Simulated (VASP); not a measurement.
A run of VASP 6.6.1:

Contents of INCAR:

```
PREC = Accurate
ENCUT = 600
EDIFF = 1E-6
ISMEAR = -1
SIGMA = 0.1
LREAL = F
LASPH = T
NELM = 120
ALGO = Normal
ISIF = 2
LWAVE = F
LCHARG = F
GGA = CA
NBANDS = 17
GGA_COMPAT = F
```

Contents of KPOINTS:

```
Automatic mesh
0
Gamma
  17 17 17
```

POSCAR

```
Ni
1.0
   -2.7903293091      2.7907291049      1.1517304647
    2.7907291049     -2.7903293091      1.1517304647
    1.4513191013      1.4513191013     -1.1509982378
Ni
2
Direct
    0.0000233866      0.9999766134      1.0000000000
    0.7499766134      0.2500233866      0.5000000000
```

Potentials or basis: VASP PAW LDA potentials, release 64 (Ni).

Launch:

```sh
$ cat potpaw_LDA.64/Ni/POTCAR > POTCAR
$ mpirun -np 1 vasp_std > vasp.out
```

Hardware: 1 thread of Oxide Virtual Turin-like Processor, with other jobs on the host.

Question: Estimate the wall time of this run.

Answer: Wall time 5.9 min on 1 thread of Oxide Virtual Turin-like Processor, with other jobs on the host, peak memory 0.48 GiB. Counts: scf iterations 12, k points 1305.
